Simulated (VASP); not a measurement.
# Ni2Ge (Fd-3m) in VASP: single point with PBE

Aim: the single point of Ni2Ge with PBE.

Program: VASP 6.6.1. These are calculated values, not measurements. Logs are shortened: lines on timing, memory, paths and dates and some standing lists are left out, and cuts for length are marked.

**1. The cell of the first run**

The structure is cubic, space group Fd-3m (No. 227). Conventional cell: a = 6.854 Å, b = 6.854 Å, c = 6.854 Å, α = 90.00°, β = 90.00°, γ = 90.00°. Ni (site symmetry -3m) has 2 Ge at 1.48 Å within 2.0 Å. Ge (site symmetry -43m) has 4 Ni at 1.48 Å within 2.0 Å.

**2. Single point, PBE, collinear spin, ferromagnetic start**

Input file INCAR:

```
PREC     = Accurate       # precision mode
ENCUT    = 690            # plane-wave cutoff, eV
EDIFF    = 1E-6           # SCF threshold, eV
ISMEAR   = 0              # smearing method
SIGMA    = 0.1            # smearing width, eV
LREAL    = False          # projectors in reciprocal space
LASPH    = True           # aspherical terms in the spheres
NELM     = 200            # most SCF steps
ALGO     = Normal         # electronic algorithm
ISIF     = 2              # what is computed and relaxed
LWAVE    = False          # write WAVECAR
LCHARG   = True           # write CHGCAR
ISPIN    = 2              # spin polarisation
MAGMOM   = 2 2 2 2 0 0    # initial moments
LORBIT   = 11             # projections on sites
LMAXMIX  = 4              # l up to which the mixer works
GGA      = PE             # functional
LELF     = True           # ELF
LVHAR    = True         
NBANDS   = 63             # bands
GGA_COMPAT= False
```

Input file KPOINTS:

```
Automatic mesh
0
Gamma
  4 4 4
```

Input file POSCAR:

```
Ni2Ge
1.0
    0.0000000000      3.4271165255      3.4271165255
    3.4271165255      0.0000000000      3.4271165255
    3.4271165255      3.4271165255      0.0000000000
Ni Ge
4 2
Direct
    0.6250000000      0.6250000000      0.6250000000
    0.1250000000      0.6250000000      0.6250000000
    0.6250000000      0.6250000000      0.1250000000
    0.6250000000      0.1250000000      0.6250000000
    0.5000000000      0.5000000000      0.5000000000
    0.7500000000      0.7500000000      0.7500000000
```

Potentials or basis: VASP PAW PBE potentials, release 64 (Ni_sv_GW, Ge_d).

Launch:

```bash
$ cat potpaw_PBE.64/Ni_sv_GW/POTCAR potpaw_PBE.64/Ge_d/POTCAR > POTCAR
$ mpirun -np 1 vasp_std > vasp.out
```

OUTCAR:

```text
PREC = Accurate
   ENCUT = 690
   EDIFF = 1E-6
   ISMEAR = 0
   LREAL = False
   LASPH = True
   NELM = 200
   ISIF = 2
   ISPIN = 2
   LORBIT = 11
   GGA = PE

 ion  position               nearest neighbor table
   1  0.625  0.625  0.625-   5 1.48   6 1.48   4 2.42   2 2.42   3 2.42   3 2.42   4 2.42   2 2.42

   2  0.125  0.625  0.625-   5 1.48   6 1.48   1 2.42   3 2.42   4 2.42   1 2.42   3 2.42   4 2.42

   3  0.625  0.625  0.125-   5 1.48   6 1.48   1 2.42   1 2.42   2 2.42   4 2.42   4 2.42   2 2.42

   4  0.625  0.125  0.625-   5 1.48   6 1.48   1 2.42   3 2.42   1 2.42   2 2.42   3 2.42   2 2.42

   5  0.500  0.500  0.500-   1 1.48   2 1.48   3 1.48   4 1.48
   6  0.750  0.750  0.750-   1 1.48   2 1.48   3 1.48   4 1.48

  LATTYP: Found a face centered cubic cell.
 ALAT       =     6.8542330510

  Lattice vectors:

 A1 = (   0.0000000000,   3.4271165255,   3.4271165255)
 A2 = (   3.4271165255,   0.0000000000,   3.4271165255)
 A3 = (   3.4271165255,   3.4271165255,   0.0000000000)

Analysis of symmetry for initial positions (statically):
=====================================================================
 Subroutine PRICEL returns:
 Original cell was already a primitive cell.

 Routine SETGRP: Setting up the symmetry group for a
 face centered cubic supercell.

 Subroutine GETGRP returns: Found 48 space group operations
 (whereof 24 operations were pure point group operations)
 out of a pool of 48 trial point group operations.

The static configuration has the point symmetry T_d .
 The point group associated with its full space group is O_h .

Analysis of symmetry for dynamics (positions and initial velocities):
=====================================================================
 Subroutine PRICEL returns:
 Original cell was already a primitive cell.

 Routine SETGRP: Setting up the symmetry group for a
 face centered cubic supercell.

 Subroutine GETGRP returns: Found 48 space group operations
 (whereof 24 operations were pure point group operations)
 out of a pool of 48 trial point group operations.

The dynamic configuration has the point symmetry T_d .
 The point group associated with its full space group is O_h .

Analysis of structural, dynamic, and magnetic symmetry:
=====================================================================
 Subroutine PRICEL returns:
 Original cell was already a primitive cell.

 Routine SETGRP: Setting up the symmetry group for a
 face centered cubic supercell.

 Subroutine GETGRP returns: Found 48 space group operations
 (whereof 24 operations were pure point group operations)
 out of a pool of 48 trial point group operations.

The overall configuration has the point symmetry T_d .
 The point group associated with its full space group is O_h .

 Subroutine INISYM returns: Found 48 space group operations
 (whereof 24 operations are pure point group operations),
 and found     1 'primitive' translations

----------------------------------------------------------------------------------------

                                     Primitive cell

  volume of cell :      80.5038

  direct lattice vectors                    reciprocal lattice vectors
     0.000000000  3.427116525  3.427116525    -0.145895244  0.145895244  0.145895244
     3.427116525  0.000000000  3.427116525     0.145895244 -0.145895244  0.145895244
     3.427116525  3.427116525  0.000000000     0.145895244  0.145895244 -0.145895244

  length of vectors
     4.846674670  4.846674670  4.846674670     0.252697974  0.252697974  0.252697974

  position of ions in fractional coordinates (direct lattice)
     0.625000000  0.625000000  0.625000000
     0.125000000  0.625000000  0.625000000
     0.625000000  0.625000000  0.125000000
     0.625000000  0.125000000  0.625000000
     0.500000000  0.500000000  0.500000000
[... 43 lines left out ...]
  0.500000  0.250000  0.000000     24.000000
 -0.250000  0.250000  0.000000     12.000000
  0.500000  0.500000  0.000000      3.000000
 -0.250000  0.500000  0.250000      6.000000
   k-points           NKPTS =      8   k-points in BZ     NKDIM =      8   number of bands    NBANDS=     63
   number of dos      NEDOS =    301   number of ions     NIONS =      6
   total plane-waves  NPLWV =  74088
   dimension x,y,z NGX =    42 NGY =   42 NGZ =   42
   dimension x,y,z NGXF=    84 NGYF=   84 NGZF=   84
   ions per type =               4   2
   NGX,Y,Z   is equivalent  to a cutoff of  14.41, 14.41, 14.41 a.u.
   NGXF,Y,Z  is equivalent  to a cutoff of  28.81, 28.81, 28.81 a.u.
 SYSTEM =  unknown system
   PREC   = accura    normal or accurate (medium, high low for compatibility)
   ISTART =      0    job   : 0-new  1-cont  2-samecut
   ICHARG =      2    charge: 1-file 2-atom 10-const
   ISPIN  =      2    spin polarized calculation?
   LNONCOLLINEAR =      F non collinear calculations
   LSORBIT =      F    spin-orbit coupling
   LASPH  =      T    aspherical Exc in radial PAW
   ENCUT  =  690.0 eV  50.71 Ry    7.12 a.u.  10.38 10.38 10.38*2*pi/ulx,y,z
   NELM   =    200;   NELMIN=  2; NELMDL= -5     # of ELM steps
   EDIFF  = 0.1E-05   stopping-criterion for ELM
   LREAL  =      F    real-space projection
   EDIFFG = 0.1E-04   stopping-criterion for IOM
   NSW    =      0    number of steps for IOM
   IBRION =     -1    ionic relax: 0-MD 1-quasi-New 2-CG
   NFREE  =      0    steps in history (QN), initial steepest desc. (CG)
   ISIF   =      2    stress and relaxation
   ISYM   =      2    0-nonsym 1-usesym 2-fastsym
   POTIM  = 0.5000    time-step for ionic-motion
   TEBEG  =    0.0;   TEEND  =   0.0 temperature during run
   PSTRESS=    0.0 pullay stress
   NELECT =     100.0000    total number of electrons
   NUPDOWN=      -1.0000    fix difference up-down
   EMIN   =  10.00;   EMAX   =-10.00  energy-range for DOS
   EFERMI =   0.00;   METHOD = LEGACY
   ISMEAR =     0;   SIGMA  =   0.10  broadening in eV -4-tet -1-fermi 0-gaus
   EFERMI_NEDOS =   21; number of points for ismear=-14 and -15
   IALGO  =     38    algorithm
   IMIX   =      4    mixing-type and parameters
     AMIX     =   0.40;   BMIX     =  1.00
     AMIX_MAG =   1.60;   BMIX_MAG =  1.00
  volume/ion in A,a.u.               =      13.42        90.54
  Fermi-wavevector in a.u.,A,eV,Ry     =   1.759824  3.325586 42.136989  3.096981
  Thomas-Fermi vector in A             =   2.828711
   LORBIT       =     11    0 simple, 1 ext, 2 COOP (PROOUT), +10 PAW based schemes
   GGA     = PE    functional components
   LHFCALC =     F    Hartree Fock is set to
   AEXX    =    0.0000 exact exchange contribution
   IVDW    =     0    specifies the selected vdW correction
   LEPSILON=     F    determine dielectric tensor
   LRPA    =     F    only Hartree local field effects (RPA)
 spin polarized calculation
 Gauss-broadening in eV      SIGMA  =   0.10
  energy-cutoff  :      690.00
  volume of cell :       80.50
 maximum number of plane-waves:      3329
 NGX is ok and might be reduce to    42
   NGX = 21   NGY = 21   NGZ = 21

 number of electron     100.0000000 magnetization       8.0000000

 number of electron      99.9999962 magnetization      -0.0004267

 number of electron      99.9999962 magnetization       0.0000568

 Free energy of the ion-electron system (eV)
  ---------------------------------------------------
  ext. energy  EPLUGINS =         0.00000000
  ---------------------------------------------------
  free energy    TOTEN  =        54.58151226 eV

  energy without entropy =       54.59426050  energy(sigma->0) =       54.58788638

 E-fermi :   6.3343     XC(G=0): -11.3082

 val. band max:        6.1124844448   @ k =   0.5000   0.2500   0.0000
 cond. band min:       6.3686484762   @ k =   0.2500   0.0000   0.0000
 fundamental gap:      0.2561640314
 Fermi energy:         6.3342543569

 spin component 1

 k-point     1 :       0.0000    0.0000    0.0000
  band No.  band energies     occupation
      1     -98.4796      1.00000
      2     -98.3945      1.00000
      3     -98.3945      1.00000
      4     -98.3945      1.00000
      5     -61.5067      1.00000
      6     -61.1620      1.00000
[... 509 lines left out ...]
     61      18.9538      0.00000
     62      18.9554      0.00000
 Fermi energy:         6.3342543569

 spin component 2

 k-point     1 :       0.0000    0.0000    0.0000
  band No.  band energies     occupation
      1     -98.4797      1.00000
      2     -98.3946      1.00000
      3     -98.3946      1.00000
      4     -98.3946      1.00000
      5     -61.5067      1.00000
      6     -61.1621      1.00000
[... 509 lines left out ...]
     61      18.9538      0.00000
     62      18.9545      0.00000
 [bands above 62 left out]

------------------------ aborting loop because EDIFF is reached ----------------------------------------

  FORCE on cell =-STRESS in cart. coord.  units (eV):
  Direction    XX          YY          ZZ          XY          YZ          ZX
  --------------------------------------------------------------------------------------
  -------------------------------------------------------------------------------------
  Total      172.7011931    172.7011931    172.7011931     -0.0000000      0.0000000     -0.0000000
  in kB     3437.0773913   3437.0773913   3437.0773913     -0.0000000      0.0000000     -0.0000000
  external PRESSURE =    3437.0773913 kB  Pullay stress =       0.0000000 kB

 VOLUME and BASIS-vectors are now :
 -----------------------------------------------------------------------------
  energy-cutoff  :      690.00
  volume of cell :       80.50
      direct lattice vectors                 reciprocal lattice vectors
     0.000000000  3.427116525  3.427116525    -0.145895244  0.145895244  0.145895244
     3.427116525  0.000000000  3.427116525     0.145895244 -0.145895244  0.145895244
     3.427116525  3.427116525  0.000000000     0.145895244  0.145895244 -0.145895244

 POSITION                                       TOTAL-FORCE (eV/Angst)
 -----------------------------------------------------------------------------------
      4.28390      4.28390      4.28390        -0.000000     -0.000000      0.000000
      4.28390      2.57034      2.57034        -0.000000     -0.000000      0.000000
      2.57034      2.57034      4.28390        -0.000000     -0.000000      0.000000
      2.57034      4.28390      2.57034        -0.000000     -0.000000      0.000000
      3.42712      3.42712      3.42712        -0.000000     -0.000000     -0.000000
      5.14067      5.14067      5.14067         0.000000      0.000000      0.000000
 -----------------------------------------------------------------------------------
    total drift:                                0.000000      0.000000      0.000000

  FREE ENERGIE OF THE ION-ELECTRON SYSTEM (eV)
  ---------------------------------------------------
  free  energy   TOTEN  =        54.5815122610 eV

  energy  without entropy=       54.5942605010  energy(sigma->0) =       54.58788638

 total charge

# of ion       s       p       d       f       tot
--------------------------------------------------
    1        2.427   6.721   8.666   0.106  17.920
    2        2.427   6.721   8.666   0.106  17.920
    3        2.427   6.721   8.666   0.106  17.920
    4        2.427   6.721   8.666   0.106  17.920
    5        1.577   2.608  12.037   0.000  16.223
    6        1.577   2.608  12.037   0.000  16.223
--------------------------------------------------
tot         12.863  32.102  58.737   0.426 104.127

 magnetization (x)

# of ion       s       p       d       f       tot
--------------------------------------------------
    1        0.000   0.000  -0.000   0.000   0.000
    2        0.000   0.000  -0.000   0.000   0.000
    3        0.000   0.000  -0.000   0.000   0.000
    4        0.000   0.000  -0.000   0.000   0.000
    5        0.000   0.000   0.000   0.000   0.000
    6        0.000   0.000   0.000   0.000   0.000
--------------------------------------------------
tot          0.000   0.000   0.000   0.000   0.000
```

Wall time 6.3 min (1 thread of Intel Xeon Platinum 8259CL at 2.50GHz (Skylake/Cascade Lake), shared host); peak memory 0.37 GiB.

What came out:

```
Free energy            : 54.5815 eV
Pressure               : 343.7 GPa
Band gap on the k mesh : zero (filled and empty bands overlap)
Net moment             : 0.00 μB per cell
```

Caveat: the k points lie up to 0.40 Å⁻¹ apart, too coarse for converged energies and pressures of a metal; atoms lie so close that the PAW spheres overlap strongly, which falsifies energies and pressures; the moments typed at the start vanished in this run.

The gap in the log of VASP goes by the Fermi energy; the results here count the filled bands.